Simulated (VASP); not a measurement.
Wanted: the native input for a VASP 6.6.1 run.

| Property | Result |
| --- | --- |
| Task | single point |
| Functional | PBE |
| Potentials or basis | VASP PAW PBE potentials, release 64 (In_d, Bi_d, Se) |
| Cutoff | 400 eV |
| k mesh | 12 × 12 × 4 |
| Occupations | gaussian, width 0.1 eV |
| Spin | no spin polarisation |
| Dipole correction | no |
| k mesh for the DOS | 18 × 18 × 6 |
| Occupations for the DOS | tetrahedron |
| Further INCAR settings | ALGO = Normal; EDIFF = 1e-06; NBANDS = 35 |

The system is InBiSe4.

```
In Bi Se
1.0
     4.13936    0.00000    0.00000
    -2.06968    3.58479    0.00000
     0.00000    0.00000   10.62056
In Bi Se
1 1 4
Direct
  0.00000 0.00000 0.00000
  0.00000 0.00000 0.50000
  0.33333 0.66667 0.13954
  0.66667 0.33333 0.86046
  0.33333 0.66667 0.66147
  0.66667 0.33333 0.33853
```

The input as run:

POSCAR

```
InBiSe4
1.0
    4.1393625208      0.0000000000      0.0000000000
   -2.0696812604      3.5847930985      0.0000000000
    0.0000000000      0.0000000000     10.6205568440
In Bi Se
1 1 4
Direct
    0.0000000000      0.0000000000      0.0000000000
    0.0000000000      0.0000000000      0.5000000000
    0.3333333333      0.6666666667      0.1395430113
    0.6666666667      0.3333333333      0.8604569887
    0.3333333333      0.6666666667      0.6614661776
    0.6666666667      0.3333333333      0.3385338224
```

INCAR.step1

```
SYSTEM = InBiSe4
  ALGO = Normal
  EDIFF = 1E-6
  ENCUT = 400
  GGA = PE
  GGA_COMPAT = .FALSE.
  ISIF = 2
  ISMEAR = 0
  LASPH = .TRUE.
  LCHARG = .TRUE.
  LORBIT = 11
  LREAL = .FALSE.
  LWAVE = .FALSE.
  NBANDS = 35
  NEDOS = 2001
  NELM = 120
  PREC = Accurate
  SIGMA = 0.1
```

KPOINTS.step1

```
k-points
0
G
  12 12 4
  0 0 0
```

INCAR.step2

```
SYSTEM = InBiSe4
  ALGO = Normal
  EDIFF = 1E-6
  ENCUT = 400
  GGA = PE
  GGA_COMPAT = .FALSE.
  ICHARG = 11
  ISIF = 2
  ISMEAR = -5
  LASPH = .TRUE.
  LCHARG = .FALSE.
  LORBIT = 11
  LREAL = .FALSE.
  LWAVE = .FALSE.
  NBANDS = 35
  NEDOS = 2001
  NELM = 120
  PREC = Accurate
  SIGMA = 0.1
```

KPOINTS.step2

```
k-points
0
G
  18 18 6
  0 0 0
```

Potentials or basis: VASP PAW PBE potentials, release 64 (In_d, Bi_d, Se).

Launch:

```console
$ cat potpaw_PBE.64/In_d/POTCAR potpaw_PBE.64/Bi_d/POTCAR potpaw_PBE.64/Se/POTCAR > POTCAR
$ cp INCAR.step1 INCAR
$ cp KPOINTS.step1 KPOINTS
$ mpirun -np 1 vasp_std > vasp.out
$ cp INCAR.step2 INCAR
$ cp KPOINTS.step2 KPOINTS
$ mpirun -np 1 vasp_std > vasp.out
```

It gave:

| Property | Result |
| --- | --- |
| Valence electrons inside the program's atomic spheres | In 11.28; Bi 12.65; Se 3.74 |

Run time: 10 min on 1 thread of Oxide Virtual Turin-like Processor, on a shared host, peak memory 0.7 GiB.
